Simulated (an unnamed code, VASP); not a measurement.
## WC: VASP beside the unnamed code

```
W C
1.0
     2.89867    0.00000    0.00000
    -1.44934    2.51032    0.00000
     0.00000    0.00000    2.82740
W C
1 1
Cartesian
  0.0000 0.0000 0.0000
  0.0000 1.6735 1.4137
```

Alike in both runs: functional PBEsol; k mesh 18 × 18 × 18; occupations gaussian, width 0.1 eV; no spin polarisation.

The unnamed code relaxed the structure, and its values are those at the end. VASP's run is a single point on that final structure, the one shown.

|  | VASP | unnamed code |
| --- | --- | --- |
| version | VASP 6.6.1 | unnamed code |
| potentials or method | VASP PAW PBE potentials, release 64 (W_sv, C) | scalar-relativistic, plane waves, PAW |
| plane-wave cutoff (eV) | 520 | 420 |
| valence electrons in the cell | 18 | 18 |

|  | VASP | unnamed code | unnamed code less VASP |
| --- | --- | --- | --- |
| gap on the k mesh at the Fermi level (eV) | none | none | - |
| pressure (GPa) | 1.3 | 0.0 | -1.28 |

VASP's potentials were made for PBE, not for PBEsol. A gap of «none» marks a metal or a gap that the smearing closes.

Neither program's run includes spin-orbit coupling.

Cost of the runs:

- unnamed code: 6 s of wall time on 8 threads of an AMD EPYC 9R14 (Zen 4), started by `dft run input.yaml --threads 8 --pin off --max-ram 24576MiB --backend cpu --events-out ev --progress --plain --runs-dir out`.

Each time is that of a single run on a host shared with other jobs, which can slow it. The unnamed code's time covers its whole relaxation, of 5 steps. The unnamed code was a development build. These times show the scale of the cost.
